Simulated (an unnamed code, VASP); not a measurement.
## One calculation of TiC, two programs

File POSCAR:

```
TiC
1.0
    0.0000000000      2.1315400000      2.1315400000
    2.1315400000      0.0000000000      2.1315400000
    2.1315400000      2.1315400000      0.0000000000
Ti C
1 1
Direct
    0.0000000000      0.0000000000      0.0000000000
    0.5000000000      0.5000000000      0.5000000000
```

INCAR.step1

```
SYSTEM = TiC
PREC     = Accurate       ! precision mode
ENCUT    = 1430           ! plane-wave cutoff, eV
ISMEAR   = 0              ! smearing method
SIGMA    = 0.15           ! smearing width, eV
LREAL    = .False.        ! projectors in reciprocal space
LASPH    = .True.         ! aspherical terms in the spheres
NELM     = 120            ! most SCF steps
NBANDS   = 15             ! bands
GGA      = PE             ! functional
ALGO     = Normal         ! electronic algorithm
EDIFF    = 1E-5           ! SCF threshold, eV
LWAVE    = .True.         ! write WAVECAR
LCHARG   = .False.        ! write CHGCAR
GGA_COMPAT= .False.
```

INCAR.step2

```
SYSTEM = TiC
PREC     = Accurate       ! precision mode
ENCUT    = 1430           ! plane-wave cutoff, eV
EDIFF    = 1E-6           ! SCF threshold, eV
ISMEAR   = 0              ! smearing method
SIGMA    = 0.15           ! smearing width, eV
LREAL    = .False.        ! projectors in reciprocal space
LASPH    = .True.         ! aspherical terms in the spheres
NELM     = 120            ! most SCF steps
ALGO     = Normal         ! electronic algorithm
ISIF     = 2              ! what is computed and relaxed
LWAVE    = .False.        ! write WAVECAR
LCHARG   = .True.         ! write CHGCAR
METAGGA  = R2SCAN         ! meta-GGA
LMIXTAU  = .True.       
LELF     = .True.         ! ELF
LVHAR    = .True.       
NBANDS   = 15             ! bands
ISTART   = 1            
GGA_COMPAT= .False.
```

The input KPOINTS:

```
Automatic mesh
0
Gamma
  18 18 18
  0 0 0
```

Input for the unnamed code:

```yaml
crystal:
  lattice:
    - [0.0, 2.13154, 2.13154]
    - [2.13154, 0.0, 2.13154]
    - [2.13154, 2.13154, 0.0]
  atoms:
    - { symbol: Ti, position: [0.0, 0.0, 0.0] }
    - { symbol: C, position: [0.5, 0.5, 0.5] }
basis:
  ecutwfc: 500
kpoints:
  mp_grid: { grid: [18, 18, 18] }
hamiltonian:
  xc: r2scan
scf:
  occupations: { method: gaussian, width: 0.15 }
output:
  forces: true
  stress: true
  eigenvalues: true
```

Change from the starting cell: strain -0.015 along x and y, -0.015 along z, atoms carried along.

Alike in both runs: task single point; functional r2SCAN; k mesh 18 × 18 × 18; occupations gaussian, width 0.15 eV; no spin polarisation.

```csv
,VASP,unnamed code
version,VASP 6.6.1,unnamed code
potentials or method,"VASP PAW PBE potentials, release 64 (Ti_sv, C_h)","scalar-relativistic, plane waves, PAW"
plane-wave cutoff (eV),1430,500
valence electrons in the cell,16,16
```

|  | VASP | unnamed code | unnamed code less VASP |
| --- | --- | --- | --- |
| gap on the k mesh at the Fermi level (eV) | none | none | - |
| pressure (GPa) | 14.0 | 13.0 | -1.03 |

VASP's potentials were made for PBE, not for r2SCAN. A gap of «none» marks a metal or a gap that the smearing closes. With one functional, cell and mesh, what is left measures potentials, basis and numerics.

Time and hardware:

- unnamed code: 12 s of wall time on 1 thread of an Intel Xeon at 2.5 GHz (Skylake/Cascade Lake), started by `dft run input.yaml --threads 1 --pin off --max-ram 2560MiB --backend cpu --events-out ev --progress --plain --runs-dir out`.

Each time is that of a single run on a shared host, so it is rough. A run may also have computed things that aren't shown. The unnamed code was a development build.
